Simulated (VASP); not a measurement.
# ZrS (Fm-3m) in VASP: single point with PBEsol

Aim: the single point of ZrS with PBEsol.

Program: VASP 6.6.1. These are calculated values, not measurements. Logs are shortened: lines on timing, memory, paths and dates and some standing lists are left out, and cuts for length are marked.

### Step 1. The cell of the first run

The structure is cubic, space group Fm-3m (No. 225). Conventional cell: a = 5.164 Å, b = 5.164 Å, c = 5.164 Å, α = 90.00°, β = 90.00°, γ = 90.00°. Within 3.4 Å of Zr (site symmetry m-3m) lie 6 S at 2.58 Å. S (site symmetry m-3m) has 6 Zr at 2.58 Å within 3.4 Å.

### Step 2. Single point, PBEsol (17.22 Å³/atom)

Contents of INCAR:

```
SYSTEM = ZrS
  PREC = Accurate
  ENCUT = 500
  EDIFF = 1E-6
  ISMEAR = 0
  SIGMA = 0.05
  LREAL = .FALSE.
  LASPH = .TRUE.
  NELM = 120
  ALGO = Normal
  ISIF = 2
  LWAVE = .FALSE.
  LCHARG = .TRUE.
  GGA = PS
  LELF = .TRUE.
  LVHAR = .TRUE.
  NBANDS = 16
  GGA_COMPAT = .FALSE.
```

Contents of KPOINTS:

```
regular mesh
0
G
  12 12 12
  0 0 0
```

Contents of POSCAR:

```
ZrS
1.0
    0.0000000000      2.5822446051      2.5822446051
    2.5822446051      0.0000000000      2.5822446051
    2.5822446051      2.5822446051      0.0000000000
Zr S
1 1
Direct
    0.5000000000      0.5000000000      0.5000000000
    0.0000000000      0.0000000000      0.0000000000
```

Potentials or basis: VASP PAW PBE potentials, release 64 (Zr_sv, S).

On the command line:

```
$ cat potpaw_PBE.64/Zr_sv/POTCAR potpaw_PBE.64/S/POTCAR > POTCAR
$ mpirun -np 1 vasp_std > vasp.out
```

OUTCAR:

```text
SYSTEM = ZrS
   PREC = Accurate
   ENCUT = 500
   EDIFF = 1E-6
   ISMEAR = 0
   LREAL = .FALSE.
   LASPH = .TRUE.
   NELM = 120
   ISIF = 2
   GGA = PS

 ion  position               nearest neighbor table
   1  0.500  0.500  0.500-   2 2.58   2 2.58   2 2.58   2 2.58   2 2.58   2 2.58
   2  0.000  0.000  0.000-   1 2.58   1 2.58   1 2.58   1 2.58   1 2.58   1 2.58

  LATTYP: Found a face centered cubic cell.
 ALAT       =     5.1644892102

  Lattice vectors:

 A1 = (   0.0000000000,   2.5822446051,   2.5822446051)
 A2 = (   2.5822446051,   0.0000000000,   2.5822446051)
 A3 = (   2.5822446051,   2.5822446051,   0.0000000000)

Analysis of symmetry for initial positions (statically):
=====================================================================
 Subroutine PRICEL returns:
 Original cell was already a primitive cell.

 Routine SETGRP: Setting up the symmetry group for a
 face centered cubic supercell.

 Subroutine GETGRP returns: Found 48 space group operations
 (whereof 48 operations were pure point group operations)
 out of a pool of 48 trial point group operations.

The static configuration has the point symmetry O_h .

Analysis of symmetry for dynamics (positions and initial velocities):
=====================================================================
 Subroutine PRICEL returns:
 Original cell was already a primitive cell.

 Routine SETGRP: Setting up the symmetry group for a
 face centered cubic supercell.

 Subroutine GETGRP returns: Found 48 space group operations
 (whereof 48 operations were pure point group operations)
 out of a pool of 48 trial point group operations.

The dynamic configuration has the point symmetry O_h .

 Subroutine INISYM returns: Found 48 space group operations
 (whereof 48 operations are pure point group operations),
 and found     1 'primitive' translations

----------------------------------------------------------------------------------------

                                     Primitive cell

  volume of cell :      34.4367

  direct lattice vectors                    reciprocal lattice vectors
     0.000000000  2.582244605  2.582244605    -0.193629991  0.193629991  0.193629991
     2.582244605  0.000000000  2.582244605     0.193629991 -0.193629991  0.193629991
     2.582244605  2.582244605  0.000000000     0.193629991  0.193629991 -0.193629991

  length of vectors
     3.651845342  3.651845342  3.651845342     0.335376983  0.335376983  0.335376983

  position of ions in fractional coordinates (direct lattice)
     0.500000000  0.500000000  0.500000000
     0.000000000  0.000000000  0.000000000

  ion indices of the primitive-cell ions
   primitive index   ion index
                 1           1
                 2           2

----------------------------------------------------------------------------------------

 KPOINTS: regular mesh

Automatic generation of k-mesh.
 Grid dimensions read from file:
 generate k-points for:   12   12   12

 Generating k-lattice:

  Cartesian coordinates                     Fractional coordinates (reciprocal lattice)
    -0.016135833  0.016135833  0.016135833     0.083333333  0.000000000  0.000000000
     0.016135833 -0.016135833  0.016135833     0.000000000  0.083333333  0.000000000
     0.016135833  0.016135833 -0.016135833     0.000000000  0.000000000  0.083333333

  Length of vectors
     0.027948082  0.027948082  0.027948082

  Shift w.r.t. Gamma in fractional coordinates (k-lattice)
     0.000000000  0.000000000  0.000000000

 Subroutine IBZKPT returns following result:
 ===========================================

 Found     72 irreducible k-points:

 Following reciprocal coordinates:
            Coordinates               Weight
  0.000000  0.000000  0.000000      1.000000
  0.083333  0.000000  0.000000      8.000000
  0.166667  0.000000  0.000000      8.000000
  0.250000  0.000000  0.000000      8.000000
  0.333333  0.000000  0.000000      8.000000
  0.416667  0.000000  0.000000      8.000000
[... 16 lines left out ...]
  0.500000  0.166667  0.000000     24.000000
 -0.416667  0.166667  0.000000     24.000000
 [... further k-points ...]
   k-points           NKPTS =     72   k-points in BZ     NKDIM =     72   number of bands    NBANDS=     16
   number of dos      NEDOS =    301   number of ions     NIONS =      2
   total plane-waves  NPLWV =  21952
   dimension x,y,z NGX =    28 NGY =   28 NGZ =   28
   dimension x,y,z NGXF=    56 NGYF=   56 NGZF=   56
   ions per type =               1   1
   NGX,Y,Z   is equivalent  to a cutoff of  12.75, 12.75, 12.75 a.u.
   NGXF,Y,Z  is equivalent  to a cutoff of  25.49, 25.49, 25.49 a.u.
 SYSTEM =  ZrS
   PREC   = accura    normal or accurate (medium, high low for compatibility)
   ISTART =      0    job   : 0-new  1-cont  2-samecut
   ICHARG =      2    charge: 1-file 2-atom 10-const
   ISPIN  =      1    spin polarized calculation?
   LNONCOLLINEAR =      F non collinear calculations
   LSORBIT =      F    spin-orbit coupling
   LASPH  =      T    aspherical Exc in radial PAW
   ENCUT  =  500.0 eV  36.75 Ry    6.06 a.u.   6.66  6.66  6.66*2*pi/ulx,y,z
   NELM   =    120;   NELMIN=  2; NELMDL= -5     # of ELM steps
   EDIFF  = 0.1E-05   stopping-criterion for ELM
   LREAL  =      F    real-space projection
   EDIFFG = 0.1E-04   stopping-criterion for IOM
   NSW    =      0    number of steps for IOM
   IBRION =     -1    ionic relax: 0-MD 1-quasi-New 2-CG
   NFREE  =      0    steps in history (QN), initial steepest desc. (CG)
   ISIF   =      2    stress and relaxation
   ISYM   =      2    0-nonsym 1-usesym 2-fastsym
   POTIM  = 0.5000    time-step for ionic-motion
   TEBEG  =    0.0;   TEEND  =   0.0 temperature during run
   PSTRESS=    0.0 pullay stress
   NELECT =      18.0000    total number of electrons
   NUPDOWN=      -1.0000    fix difference up-down
   EMIN   =  10.00;   EMAX   =-10.00  energy-range for DOS
   EFERMI =   0.00;   METHOD = LEGACY
   ISMEAR =     0;   SIGMA  =   0.05  broadening in eV -4-tet -1-fermi 0-gaus
   EFERMI_NEDOS =   21; number of points for ismear=-14 and -15
   IALGO  =     38    algorithm
   IMIX   =      4    mixing-type and parameters
     AMIX     =   0.40;   BMIX     =  1.00
     AMIX_MAG =   1.60;   BMIX_MAG =  1.00
  volume/ion in A,a.u.               =      17.22       116.20
  Fermi-wavevector in a.u.,A,eV,Ry     =   1.318737  2.492052 23.661457  1.739068
  Thomas-Fermi vector in A             =   2.448686
   LORBIT       =      0    0 simple, 1 ext, 2 COOP (PROOUT), +10 PAW based schemes
   GGA     = PS    functional components
   LHFCALC =     F    Hartree Fock is set to
   AEXX    =    0.0000 exact exchange contribution
   IVDW    =     0    specifies the selected vdW correction
   LEPSILON=     F    determine dielectric tensor
   LRPA    =     F    only Hartree local field effects (RPA)
 non-spin polarized calculation
 Gauss-broadening in eV      SIGMA  =   0.05
  energy-cutoff  :      500.00
  volume of cell :       34.44
 maximum number of plane-waves:       895
   NGX = 13   NGY = 13   NGZ = 13

 number of electron      17.9999999 magnetization

 Free energy of the ion-electron system (eV)
  ---------------------------------------------------
  ext. energy  EPLUGINS =         0.00000000
  ---------------------------------------------------
  free energy    TOTEN  =       -16.50954662 eV

  energy without entropy =      -16.50767519  energy(sigma->0) =      -16.50861090

 E-fermi :  11.1953     XC(G=0): -11.6985

 val. band max:       11.1812321562   @ k =   0.5000   0.1667   0.0833
 cond. band min:      11.2176363273   @ k =   0.2500   0.1667   0.0833
 fundamental gap:      0.0364041711
 Fermi energy:        11.1953144846

 k-point     1 :       0.0000    0.0000    0.0000
  band No.  band energies     occupation
      1     -38.5393      2.00000
      2     -16.5397      2.00000
      3     -16.5397      2.00000
      4     -16.5397      2.00000
      5      -4.8284      2.00000
      6       7.6950      2.00000
[... 8 lines left out ...]
     15      18.3569      0.00000
     16      24.0462      0.00000

 k-point     2 :       0.0833    0.0000    0.0000
  band No.  band energies     occupation
      1     -38.5370      2.00000
      2     -16.5702      2.00000
      3     -16.5422      2.00000
      4     -16.5422      2.00000
      5      -4.7297      2.00000
      6       7.1340      2.00000
[... 8 lines left out ...]
     15      18.6775      0.00000
     16      23.3966      0.00000

 k-point     3 :       0.1667    0.0000    0.0000
  band No.  band energies     occupation
      1     -38.5309      2.00000
      2     -16.6520      2.00000
      3     -16.5491      2.00000
      4     -16.5491      2.00000
      5      -4.4517      2.00000
      6       6.0301      2.00000
[... 8 lines left out ...]
     15      19.3858      0.00000
     16      22.3391      0.00000

 k-point     4 :       0.2500    0.0000    0.0000
  band No.  band energies     occupation
      1     -38.5224      2.00000
      2     -16.7609      2.00000
      3     -16.5583      2.00000
      4     -16.5583      2.00000
      5      -4.0459      2.00000
      6       4.8829      2.00000
[... 8 lines left out ...]
     15      19.5513      0.00000
     16      21.0330      0.00000

 k-point     5 :       0.3333    0.0000    0.0000
  band No.  band energies     occupation
      1     -38.5139      2.00000
      2     -16.8667      2.00000
      3     -16.5676      2.00000
      4     -16.5676      2.00000
      5      -3.5974      2.00000
      6       3.8920      2.00000
[... 8 lines left out ...]
     15      19.4417      0.00000
     16      19.4417      0.00000

 k-point     6 :       0.4167    0.0000    0.0000
  band No.  band energies     occupation
      1     -38.5077      2.00000
      2     -16.9423      2.00000
      3     -16.5743      2.00000
      4     -16.5743      2.00000
      5      -3.2282      2.00000
      6       3.1999      2.00000
[... 8 lines left out ...]
     15      18.1004      0.00000
     16      18.1004      0.00000

 k-point     7 :       0.5000    0.0000    0.0000
  band No.  band energies     occupation
      1     -38.5054      2.00000
      2     -16.9696      2.00000
      3     -16.5768      2.00000
      4     -16.5768      2.00000
      5      -3.0808      2.00000
      6       2.9459      2.00000
[... 8 lines left out ...]
     15      17.2949      0.00000
     16      17.2949      0.00000

 k-point     8 :       0.0833    0.0833    0.0000
  band No.  band energies     occupation
      1     -38.5363      2.00000
      2     -16.5688      2.00000
      3     -16.5486      2.00000
      4     -16.5486      2.00000
      5      -4.7007      2.00000
      6       6.6856      2.00000
[... 8 lines left out ...]
     15      18.7864      0.00000
     16      23.1927      0.00000

 k-point     9 :       0.1667    0.0833    0.0000
  band No.  band energies     occupation
      1     -38.5314      2.00000
      2     -16.6290      2.00000
      3     -16.5588      2.00000
      4     -16.5527      2.00000
      5      -4.4938      2.00000
      6       5.8746      2.00000
[... 8 lines left out ...]
     15      19.4011      0.00000
     16      22.1606      0.00000
[... 172 lines left out ...]
 k-point    19 :       0.1667    0.1667    0.0000
  band No.  band energies     occupation
      1     -38.5281      2.00000
      2     -16.6429      2.00000
      3     -16.5729      2.00000
      4     -16.5729      2.00000
      5      -4.3857      2.00000
      6       5.3026      2.00000
[... 8 lines left out ...]
     15      19.8846      0.00000
     16      21.7173      0.00000

 k-point    20 :       0.2500    0.1667    0.0000
  band No.  band energies     occupation
      1     -38.5217      2.00000
      2     -16.7095      2.00000
      3     -16.5875      2.00000
      4     -16.5835      2.00000
      5      -4.1521      2.00000
      6       4.7401      2.00000
[... 8 lines left out ...]
     15      20.1038      0.00000
     16      20.8745      0.00000

 k-point    21 :       0.3333    0.1667    0.0000
  band No.  band energies     occupation
      1     -38.5141      2.00000
      2     -16.7951      2.00000
      3     -16.5987      2.00000
      4     -16.5964      2.00000
      5      -3.8447      2.00000
      6       4.2528      2.00000
[... 8 lines left out ...]
     15      19.2493      0.00000
     16      19.8936      0.00000

 k-point    22 :       0.4167    0.1667    0.0000
  band No.  band energies     occupation
      1     -38.5071      2.00000
      2     -16.8702      2.00000
      3     -16.6146      2.00000
      4     -16.6036      2.00000
      5      -3.5361      2.00000
      6       3.8351      2.00000
[... 8 lines left out ...]
     15      18.1958      0.00000
     16      19.1270      0.00000

 k-point    23 :       0.5000    0.1667    0.0000
  band No.  band energies     occupation
      1     -38.5028      2.00000
      2     -16.9155      2.00000
      3     -16.6334      2.00000
      4     -16.6008      2.00000
      5      -3.3121      2.00000
      6       3.5180      2.00000
[... 8 lines left out ...]
     15      17.9017      0.00000
     16      18.9140      0.00000

 k-point    24 :      -0.4167    0.1667    0.0000
  band No.  band energies     occupation
      1     -38.5022      2.00000
      2     -16.9209      2.00000
      3     -16.6470      2.00000
      4     -16.5911      2.00000
      5      -3.2498      2.00000
      6       3.4081      2.00000
[... 8 lines left out ...]
     15      18.4999      0.00000
     16      18.9945      0.00000

 [... further k-points ...]

------------------------ aborting loop because EDIFF is reached ----------------------------------------

  FORCE on cell =-STRESS in cart. coord.  units (eV):
  Direction    XX          YY          ZZ          XY          YZ          ZX
  --------------------------------------------------------------------------------------
  -------------------------------------------------------------------------------------
  Total        0.0549053      0.0549053      0.0549053      0.0000000     -0.0000000     -0.0000000
  in kB        2.5544805      2.5544805      2.5544805      0.0000000     -0.0000000     -0.0000000
  external PRESSURE =       2.5544805 kB  Pullay stress =       0.0000000 kB

 VOLUME and BASIS-vectors are now :
 -----------------------------------------------------------------------------
  energy-cutoff  :      500.00
  volume of cell :       34.44
      direct lattice vectors                 reciprocal lattice vectors
     0.000000000  2.582244605  2.582244605    -0.193629991  0.193629991  0.193629991
     2.582244605  0.000000000  2.582244605     0.193629991 -0.193629991  0.193629991
     2.582244605  2.582244605  0.000000000     0.193629991  0.193629991 -0.193629991

 POSITION                                       TOTAL-FORCE (eV/Angst)
 -----------------------------------------------------------------------------------
      2.58224      2.58224      2.58224         0.000000     -0.000000      0.000000
      0.00000      0.00000      0.00000        -0.000000      0.000000     -0.000000
 -----------------------------------------------------------------------------------
    total drift:                                0.000000      0.000000      0.000000

  FREE ENERGIE OF THE ION-ELECTRON SYSTEM (eV)
  ---------------------------------------------------
  free  energy   TOTEN  =       -16.5095466152 eV

  energy  without entropy=      -16.5076751924  energy(sigma->0) =      -16.50861090
```

Run time: 34 s. Hardware: 1 thread of Intel Xeon 8481C, shared host; peak memory 0.18 GiB.

Results:

```yaml
Free_energy: -16.5095 eV
Pressure: 0.3 GPa
Band_gap_on_the_k_mesh: zero (bands 9 and 10 overlap by 3.06 eV)
```

Caveat: the PAW data sets were made with another functional, which shifts forces and pressure a little.

The gap in the log of VASP goes by the Fermi energy; the results here count the filled bands.